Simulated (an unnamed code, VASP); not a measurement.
**One calculation of Zr2Zn2N, two programs**

```
Zr Zn N
1.0
     3.27649    0.00000    0.00000
    -1.63825    2.83753    0.00000
     0.00000    0.00000    8.77747
Zr Zn N
2 2 1
Direct
  0.33333 0.66667 0.14188
  0.66667 0.33333 0.85812
  0.33333 0.66667 0.60521
  0.66667 0.33333 0.39479
  0.00000 0.00000 0.00000
```

Alike in both runs: functional PBE; k mesh 6 × 6 × 2; occupations gaussian, width 0.2 eV; no spin polarisation.

The unnamed code relaxed the structure, and its values are those at the end. VASP's run is a single point on that final structure, the one shown.

|  | VASP | unnamed code |
| --- | --- | --- |
| version | VASP 6.6.1 | unnamed code |
| potentials or method | VASP PAW PBE potentials, release 64 (Zr_sv, Zn, N) | scalar-relativistic, plane waves, PAW |
| plane-wave cutoff (eV) | 520 | 420 |
| valence electrons in the cell | 53 | 53 |

|  | VASP | unnamed code | unnamed code less VASP |
| --- | --- | --- | --- |
| gap on the k mesh at the Fermi level (eV) | none | none | - |
| pressure (GPa) | 0.5 | 0.3 | -0.20 |
| rms of the force components (eV/Å) | 0.011 | 0.005 | -0.0061 |

A gap of «none» marks a metal or a gap that the smearing closes.

The k mesh is coarse, so the values compare programs but aren't converged.

Run times:

|  | unnamed code | VASP |
| --- | --- | --- |
| wall time | 9.4 s | not given |
| run on | 1 thread | 1 core |
| processor | Intel Xeon 6975P-C (Granite Rapids) | Intel Xeon 6975P-C (Granite Rapids) |
| launch command | `dft run input.yaml --threads 1 --pin off --max-ram 2560MiB --backend cpu --events-out ev --progress --plain --runs-dir out` | `mpirun -np 1 vasp_std > vasp.out` |

Each run was timed once on a host shared with other jobs, which can slow it. The unnamed code's time covers its whole relaxation, of 7 steps. The unnamed code was a development build.
